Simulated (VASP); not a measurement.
# CsNbSi2 (I-4m2) in VASP: notebook

The runs below take CsNbSi2 through single point, with PBE.

Program: VASP 6.6.1. These are calculated values, not measurements. Logs are shortened: lines on timing, memory, paths and dates and some standing lists are left out, and cuts for length are marked.

## Step 1: The cell of the first run

Symmetry: I-4m2, No. 119, tetragonal system. Conventional cell: a = 4.061 Å, b = 4.061 Å, c = 14.094 Å, α = 90.00°, β = 90.00°, γ = 90.00°. Cs (site symmetry -4m2) has 4 Si at 3.16 Å and 4 Cs at 4.06 Å and 4 Nb at 4.07 Å within 4.2 Å. Nb (site symmetry -4m2) has 8 Si at 3.07 Å and 4 Nb at 4.06 Å and 4 Cs at 4.07 Å within 4.1 Å. Si (site symmetry 2mm) has 1 Si at 2.20 Å within 2.9 Å.

## Step 2: Single point, PBE

The input, INCAR:

```
PREC = Accurate ; ENCUT = 500
EDIFF = 1E-6 ; ISMEAR = 0
SIGMA = 0.1 ; LREAL = False
LASPH = True ; NELM = 120
ALGO = Normal ; ISIF = 2
LWAVE = False ; LCHARG = False
GGA = PE ; NBANDS = 23
GGA_COMPAT = False
```

The input, KPOINTS:

```
Automatic mesh
0
Gamma
  6 6 6
```

The input, POSCAR:

```
CsNbSi2
1.0
   -2.0303478700      2.0303478700      7.0471279900
    2.0303478700     -2.0303478700      7.0471279900
    2.0303478700      2.0303478700     -7.0471279900
Cs Nb Si
1 1 2
Direct
    0.7500000000      0.2500000000      0.5000000000
    0.0000000000      0.0000000000      0.0000000000
    0.4219872300      0.4219872300      0.0000000000
    0.5780127700      0.5780127700      0.0000000000
```

Potentials or basis: VASP PAW PBE potentials, release 64 (Cs_sv, Nb_sv, Si).

Launch:

```console
> cat potpaw_PBE.64/Cs_sv/POTCAR potpaw_PBE.64/Nb_sv/POTCAR potpaw_PBE.64/Si/POTCAR > POTCAR
> mpirun -np 1 vasp_std > vasp.out
```

OUTCAR:

```text
PREC = Accurate
   ENCUT = 500
   EDIFF = 1E-6
   ISMEAR = 0
   LREAL = False
   LASPH = True
   NELM = 120
   ISIF = 2
   GGA = PE

 ion  position               nearest neighbor table
   1  0.750  0.250  0.500-   4 3.16   3 3.16   3 3.16   4 3.16
   2  0.000  0.000  0.000-   4 3.07   4 3.07   4 3.07   3 3.07   4 3.07   3 3.07   3 3.07   3 3.07

   3  0.422  0.422  0.000-   4 2.20   2 3.07   2 3.07   2 3.07   2 3.07   1 3.16   1 3.16
   4  0.578  0.578  0.000-   3 2.20   2 3.07   2 3.07   2 3.07   2 3.07   1 3.16   1 3.16

  LATTYP: Found a body centered tetragonal cell.
 ALAT       =     4.0606957400
 C/A-ratio  =     3.4708968321

  Lattice vectors:

 A1 = (  -2.0303478700,   2.0303478700,   7.0471279900)
 A2 = (   2.0303478700,  -2.0303478700,   7.0471279900)
 A3 = (   2.0303478700,   2.0303478700,  -7.0471279900)

Analysis of symmetry for initial positions (statically):
=====================================================================
 Subroutine PRICEL returns:
 Original cell was already a primitive cell.

 Routine SETGRP: Setting up the symmetry group for a
 body centered tetragonal supercell.

 Subroutine GETGRP returns: Found  8 space group operations
 (whereof  8 operations were pure point group operations)
 out of a pool of 16 trial point group operations.

The static configuration has the point symmetry D_2d.

Analysis of symmetry for dynamics (positions and initial velocities):
=====================================================================
 Subroutine PRICEL returns:
 Original cell was already a primitive cell.

 Routine SETGRP: Setting up the symmetry group for a
 body centered tetragonal supercell.

 Subroutine GETGRP returns: Found  8 space group operations
 (whereof  8 operations were pure point group operations)
 out of a pool of 16 trial point group operations.

The dynamic configuration has the point symmetry D_2d.

 Subroutine INISYM returns: Found  8 space group operations
 (whereof  8 operations are pure point group operations),
 and found     1 'primitive' translations

----------------------------------------------------------------------------------------

                                     Primitive cell

  volume of cell :     116.2019

  direct lattice vectors                    reciprocal lattice vectors
    -2.030347870  2.030347870  7.047127990     0.000000000  0.246263218  0.070950890
     2.030347870 -2.030347870  7.047127990     0.246263218  0.000000000  0.070950890
     2.030347870  2.030347870 -7.047127990     0.246263218  0.246263218  0.000000000

  length of vectors
     7.609641112  7.609641112  7.609641112     0.256280318  0.256280318  0.348268783

  position of ions in fractional coordinates (direct lattice)
     0.750000000  0.250000000  0.500000000
     0.000000000  0.000000000  0.000000000
     0.421987230  0.421987230  0.000000000
     0.578012770  0.578012770  0.000000000

  ion indices of the primitive-cell ions
   primitive index   ion index
                 1           1
                 2           2
                 3           3
                 4           4

----------------------------------------------------------------------------------------

 KPOINTS: Automatic mesh

Automatic generation of k-mesh.
 Grid dimensions read from file:
 generate k-points for:    6    6    6

 Generating k-lattice:

  Cartesian coordinates                     Fractional coordinates (reciprocal lattice)
     0.000000000  0.041043870  0.011825148     0.166666667  0.000000000 -0.000000000
     0.041043870  0.000000000  0.011825148     0.000000000  0.166666667 -0.000000000
     0.041043870  0.041043870  0.000000000     0.000000000  0.000000000  0.166666667

  Length of vectors
     0.042713386  0.042713386  0.058044797

  Shift w.r.t. Gamma in fractional coordinates (k-lattice)
     0.000000000  0.000000000  0.000000000

 Subroutine IBZKPT returns following result:
 ===========================================

 Found     30 irreducible k-points:

 Following reciprocal coordinates:
            Coordinates               Weight
  0.000000  0.000000  0.000000      1.000000
  0.166667 -0.000000  0.000000      8.000000
  0.333333 -0.000000  0.000000      8.000000
  0.500000  0.000000  0.000000      4.000000
  0.166667  0.166667  0.000000      8.000000
  0.333333  0.166667  0.000000     16.000000
[... 16 lines left out ...]
 -0.333333 -0.333333  0.166667      8.000000
 -0.166667 -0.333333  0.166667      8.000000
 [... further k-points ...]
   k-points           NKPTS =     30   k-points in BZ     NKDIM =     30   number of bands    NBANDS=     23
   number of dos      NEDOS =    301   number of ions     NIONS =      4
   total plane-waves  NPLWV = 175616
   dimension x,y,z NGX =    56 NGY =   56 NGZ =   56
   dimension x,y,z NGXF=   112 NGYF=  112 NGZF=  112
   ions per type =               1   1   2
   NGX,Y,Z   is equivalent  to a cutoff of  12.23, 12.23, 12.23 a.u.
   NGXF,Y,Z  is equivalent  to a cutoff of  24.47, 24.47, 24.47 a.u.
 SYSTEM =  unknown system
   PREC   = accura    normal or accurate (medium, high low for compatibility)
   ISTART =      0    job   : 0-new  1-cont  2-samecut
   ICHARG =      2    charge: 1-file 2-atom 10-const
   ISPIN  =      1    spin polarized calculation?
   LNONCOLLINEAR =      F non collinear calculations
   LSORBIT =      F    spin-orbit coupling
   LASPH  =      T    aspherical Exc in radial PAW
   ENCUT  =  500.0 eV  36.75 Ry    6.06 a.u.  13.87 13.87 13.87*2*pi/ulx,y,z
   NELM   =    120;   NELMIN=  2; NELMDL= -5     # of ELM steps
   EDIFF  = 0.1E-05   stopping-criterion for ELM
   LREAL  =      F    real-space projection
   EDIFFG = 0.1E-04   stopping-criterion for IOM
   NSW    =      0    number of steps for IOM
   IBRION =     -1    ionic relax: 0-MD 1-quasi-New 2-CG
   NFREE  =      0    steps in history (QN), initial steepest desc. (CG)
   ISIF   =      2    stress and relaxation
   ISYM   =      2    0-nonsym 1-usesym 2-fastsym
   POTIM  = 0.5000    time-step for ionic-motion
   TEBEG  =    0.0;   TEEND  =   0.0 temperature during run
   PSTRESS=    0.0 pullay stress
   NELECT =      30.0000    total number of electrons
   NUPDOWN=      -1.0000    fix difference up-down
   EMIN   =  10.00;   EMAX   =-10.00  energy-range for DOS
   EFERMI =   0.00;   METHOD = LEGACY
   ISMEAR =     0;   SIGMA  =   0.10  broadening in eV -4-tet -1-fermi 0-gaus
   EFERMI_NEDOS =   21; number of points for ismear=-14 and -15
   IALGO  =     38    algorithm
   IMIX   =      4    mixing-type and parameters
     AMIX     =   0.40;   BMIX     =  1.00
     AMIX_MAG =   1.60;   BMIX_MAG =  1.00
  volume/ion in A,a.u.               =      29.05       196.04
  Fermi-wavevector in a.u.,A,eV,Ry     =   1.042424  1.969895 14.784729  1.086647
  Thomas-Fermi vector in A             =   2.177088
   LORBIT       =      0    0 simple, 1 ext, 2 COOP (PROOUT), +10 PAW based schemes
   GGA     = PE    functional components
   LHFCALC =     F    Hartree Fock is set to
   AEXX    =    0.0000 exact exchange contribution
   IVDW    =     0    specifies the selected vdW correction
   LEPSILON=     F    determine dielectric tensor
   LRPA    =     F    only Hartree local field effects (RPA)
 non-spin polarized calculation
 Gauss-broadening in eV      SIGMA  =   0.10
  energy-cutoff  :      500.00
  volume of cell :      116.20
 maximum number of plane-waves:      3002
   NGX = 27   NGY = 27   NGZ = 27

 number of electron      29.9999999 magnetization

 Free energy of the ion-electron system (eV)
  ---------------------------------------------------
  ext. energy  EPLUGINS =         0.00000000
  ---------------------------------------------------
  free energy    TOTEN  =       -18.46904366 eV

  energy without entropy =      -18.43455648  energy(sigma->0) =      -18.45180007

 E-fermi :   4.5127     XC(G=0):  -9.0976

 val. band max:        4.5086533844   @ k =  -0.3333  -0.3333   0.1667
 cond. band min:       4.5178619794   @ k =   0.3333   0.1667   0.1667
 fundamental gap:      0.0092085950
 Fermi energy:         4.5126653100

 k-point     1 :       0.0000    0.0000    0.0000
  band No.  band energies     occupation
      1     -51.1960      2.00000
      2     -27.2376      2.00000
      3     -27.2376      2.00000
      4     -27.0788      2.00000
      5     -17.5007      2.00000
      6      -5.1092      2.00000
[... 15 lines left out ...]
     22       8.7214      0.00000
     23       8.7214      0.00000

 k-point     2 :       0.1667   -0.0000    0.0000
  band No.  band energies     occupation
      1     -51.1958      2.00000
      2     -27.2439      2.00000
      3     -27.2370      2.00000
      4     -27.0783      2.00000
      5     -17.4777      2.00000
      6      -5.2115      2.00000
[... 15 lines left out ...]
     22       8.3051      0.00000
     23       8.4443      0.00000

 k-point     3 :       0.3333   -0.0000    0.0000
  band No.  band energies     occupation
      1     -51.1954      2.00000
      2     -27.2566      2.00000
      3     -27.2357      2.00000
      4     -27.0771      2.00000
      5     -17.4309      2.00000
      6      -5.2109      2.00000
[... 15 lines left out ...]
     22       8.9282      0.00000
     23       9.1850      0.00000
[... 495 lines left out ...]
 k-point    23 :      -0.3333   -0.3333    0.1667
  band No.  band energies     occupation
      1     -51.1956      2.00000
      2     -27.2435      2.00000
      3     -27.2430      2.00000
      4     -27.0777      2.00000
      5     -17.4545      2.00000
      6      -5.5041      2.00000
[... 15 lines left out ...]
     22       8.4145      0.00000
     23       9.7492      0.00000

 k-point    24 :      -0.1667   -0.3333    0.1667
  band No.  band energies     occupation
      1     -51.1958      2.00000
      2     -27.2439      2.00000
      3     -27.2370      2.00000
      4     -27.0783      2.00000
      5     -17.4773      2.00000
      6      -5.5260      2.00000
[... 15 lines left out ...]
     22       8.0526      0.00000
     23       8.8084      0.00000

 [... further k-points ...]

------------------------ aborting loop because EDIFF is reached ----------------------------------------

  FORCE on cell =-STRESS in cart. coord.  units (eV):
  Direction    XX          YY          ZZ          XY          YZ          ZX
  --------------------------------------------------------------------------------------
  -------------------------------------------------------------------------------------
  Total       -8.8534518     -8.8534518     10.5654954      0.0000000     -0.0000000      0.0000000
  in kB     -122.0703396   -122.0703396    145.6757922      0.0000000     -0.0000000      0.0000000
  external PRESSURE =     -32.8216290 kB  Pullay stress =       0.0000000 kB

 VOLUME and BASIS-vectors are now :
 -----------------------------------------------------------------------------
  energy-cutoff  :      500.00
  volume of cell :      116.20
      direct lattice vectors                 reciprocal lattice vectors
    -2.030347870  2.030347870  7.047127990     0.000000000  0.246263218  0.070950890
     2.030347870 -2.030347870  7.047127990     0.246263218  0.000000000  0.070950890
     2.030347870  2.030347870 -7.047127990     0.246263218  0.246263218  0.000000000

 POSITION                                       TOTAL-FORCE (eV/Angst)
 -----------------------------------------------------------------------------------
      0.00000      2.03035      3.52356        -0.000000      0.000000     -0.000000
      0.00000      0.00000      0.00000        -0.000000      0.000000     -0.000000
      0.00000      0.00000      5.94760         0.000000     -0.000000      0.018393
      0.00000      0.00000      8.14666         0.000000     -0.000000     -0.018393
 -----------------------------------------------------------------------------------
    total drift:                               -0.000000      0.000000     -0.000000

  FREE ENERGIE OF THE ION-ELECTRON SYSTEM (eV)
  ---------------------------------------------------
  free  energy   TOTEN  =       -18.4690436555 eV

  energy  without entropy=      -18.4345564805  energy(sigma->0) =      -18.45180007
```

It took 3.4 min on 1 thread of Intel Xeon 8481C, shared host; peak memory 0.44 GiB.

What came out:

```
Free energy            : -18.4690 eV
Pressure               : -3.3 GPa
Largest force          : 0.018 eV/Å
Band gap on the k mesh : zero (bands 15 and 16 overlap by 0.57 eV)
```

Forces on the atoms (eV/Å):
```
Cs   0.000  0.000  0.000
Nb   0.000  0.000  0.000
Si   0.000  0.000  0.018
Si   0.000  0.000 -0.018
```

Caveat: the stress differs along the axes, from -12 to 15 GPa; spin-orbit coupling is left out, which moves the levels of the heavy elements.

## Step 3: Single point, PBE, collinear spin

The input, INCAR:

```
SYSTEM = CsNbSi2
ALGO     = Normal         ! electronic algorithm
EDIFF    = 1E-6           ! SCF threshold, eV
ENCUT    = 500            ! plane-wave cutoff, eV
GGA      = PE             ! functional
GGA_COMPAT= .FALSE.      
ISIF     = 2              ! what is computed and relaxed
ISMEAR   = 0              ! smearing method
ISPIN    = 2              ! spin polarisation
LASPH    = .TRUE.         ! aspherical terms in the spheres
LCHARG   = .TRUE.         ! write CHGCAR
LELF     = .TRUE.         ! ELF
LMAXMIX  = 4              ! l up to which the mixer works
LORBIT   = 11             ! projections on sites
LREAL    = .FALSE.        ! projectors in reciprocal space
LVHAR    = .TRUE.       
LWAVE    = .FALSE.        ! write WAVECAR
MAGMOM   = 0 1 0 0        ! initial moments
NBANDS   = 27             ! bands
NELM     = 200            ! most SCF steps
PREC     = Accurate       ! precision mode
SIGMA    = 0.1            ! smearing width, eV
```

The input, KPOINTS:

```
k-points
0
G
  6 6 6
  0 0 0
```

POSCAR is that of step 2.

Potentials or basis: VASP PAW PBE potentials, release 64 (Cs_sv, Nb_sv, Si).

Launch:

```console
> cat potpaw_PBE.64/Cs_sv/POTCAR potpaw_PBE.64/Nb_sv/POTCAR potpaw_PBE.64/Si/POTCAR > POTCAR
> mpirun -np 1 vasp_std > vasp.out
```

Run time: 8.7 min. Hardware: 1 thread of Intel Xeon 8481C, shared host; peak memory 0.64 GiB.

Results (log left out):

| Property | Result |
| --- | --- |
| Free energy | -18.5910 eV |
| Pressure | -2.4 GPa |
| Largest force | 0.015 eV/Å |
| Net moment | 1.39 μB per cell |
| Site moments | Cs +0.01; Nb +0.98; Si -0.02 μB |
| Valence electrons inside the program's atomic spheres | Cs 6.63; Nb 10.41; Si 1.65 |

Forces on the atoms (eV/Å):
```
Cs   0.000  0.000  0.000
Nb   0.000  0.000  0.000
Si   0.000  0.000  0.015
Si   0.000  0.000 -0.015
```

Stress tensor (GPa, compression positive):
```
-11.20   0.00   0.00
  0.00 -11.20   0.00
  0.00   0.00  15.13
```

Levels at points of the mesh, in eV from the Fermi level:
Spin up:
| k point | band 12 | band 13 | band 14 | band 15 | band 16 | band 17 | band 18 | band 19 | band 20 | band 21 |
| --- | --- | --- | --- | --- | --- | --- | --- | --- | --- | --- |
| (0.00, 0.00, 0.00) | -1.42 | -0.55 | -0.55 | -0.55 | -0.55 | -0.14 | 0.52 | 1.76 | 1.96 | 2.62 |
| (0.50, 0.00, 0.00) | -2.33 | -1.21 | -0.66 | -0.23 | -0.09 | 0.39 | 0.80 | 2.62 | 2.98 | 3.62 |
| (0.50, 0.50, 0.00) | -2.52 | -2.14 | -1.61 | -1.20 | -0.26 | 0.97 | 1.24 | 1.58 | 1.75 | 2.47 |
| (0.50, 0.50, 0.50) | -1.31 | -0.74 | -0.74 | -0.31 | -0.31 | -0.13 | 0.11 | 1.57 | 1.94 | 3.51 |
Spin down:
```
           k point  band 11  band 12  band 13  band 14  band 15  band 16  band 17  band 18
(0.00, 0.00, 0.00)    -2.26    -1.01    -0.53    -0.53     0.17     0.17     0.42     1.64
(0.50, 0.00, 0.00)    -4.06    -2.08    -1.05    -0.36     0.80     0.81     1.02     1.44
(0.50, 0.50, 0.00)    -2.80    -2.47    -1.73    -1.13    -0.98     0.94     1.58     1.82
(0.50, 0.50, 0.50)    -1.11    -0.96    -0.32    -0.32    -0.07    -0.07     0.43     1.03
```

Caveat: the stress differs along the axes, from -11 to 15 GPa; spin-orbit coupling is left out, which moves the levels of the heavy elements.

The gap in the log of VASP goes by the Fermi energy; the results here count the filled bands.